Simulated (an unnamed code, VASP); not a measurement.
**Bi in VASP and in the unnamed code**

The input INCAR:

```
PREC     = Accurate       # precision mode
ENCUT    = 520            # plane-wave cutoff, eV
EDIFF    = 1E-6           # SCF threshold, eV
ISMEAR   = -1             # smearing method
SIGMA    = 0.1            # smearing width, eV
LREAL    = F              # projectors in reciprocal space
LASPH    = T              # aspherical terms in the spheres
NELM     = 60             # most SCF steps
ALGO     = Normal         # electronic algorithm
ISIF     = 2              # what is computed and relaxed
LWAVE    = F              # write WAVECAR
LCHARG   = T              # write CHGCAR
GGA      = PS             # functional
LELF     = T              # ELF
LVHAR    = T            
NBANDS   = 22             # bands
```

Contents of KPOINTS:

```
Automatic mesh
0
Gamma
  14 14 14
```

The input POSCAR:

```
Bi
1.0
    2.3210973980      1.3400862075      3.9844231435
   -2.3210973980      1.3400862075      3.9844231435
    0.0000000000     -2.6801724151      3.9844231435
Bi
2
Direct
    0.2366491837      0.2366491837      0.2366491837
    0.7633508163      0.7633508163      0.7633508163
```

Input for the unnamed code:

```yaml
crystal:
  lattice:
    - [2.321097398, 1.3400862075, 3.9844231435]
    - [-2.321097398, 1.3400862075, 3.9844231435]
    - [0.0, -2.6801724151, 3.9844231435]
  atoms:
    - { symbol: Bi, position: [0.2366491837, 0.2366491837, 0.2366491837] }
    - { symbol: Bi, position: [0.7633508163, 0.7633508163, 0.7633508163] }
hamiltonian:
  xc: pbesol
  pseudopotentials:
    kind: paw
    paw:
      Bi: "pseudopotentials/Bi.paw"
basis:
  ecutwfc: 420
  fft_grid_basis: typed
kpoints:
  mp_grid: { grid: [14, 14, 14], shift: [0, 0, 0] }
magnetization:
  spin_polarized: false
scf:
  occupations: { method: fermi_dirac, width: 0.1 }
output:
  stress: true
```

Alike in both runs: task single point; functional PBEsol; k mesh 14 × 14 × 14; occupations fermi-dirac, width 0.1 eV; no spin polarisation.

```csv
,VASP,unnamed code
version,VASP 6.6.1,unnamed code
potentials or method,"VASP PAW PBE potentials, release 64 (Bi_d)","plane waves (420 eV) with PAW, scalar-relativistic"
plane-wave cutoff (eV),520,420
valence electrons in the cell,30,30
```

|  | VASP | unnamed code | unnamed code less VASP |
| --- | --- | --- | --- |
| pressure (GPa) | -3.3 | -3.2 | +0.05 |
| traceless stress, the component that is largest in VASP (GPa) | 0.27 | 0.27 | -0.001 |

VASP's potentials were made for PBE, not for PBEsol, and the unnamed code warns of the same on its side. The functional is the same, so the differences come from potentials, cutoffs and numerics.

Spin-orbit coupling is off throughout.
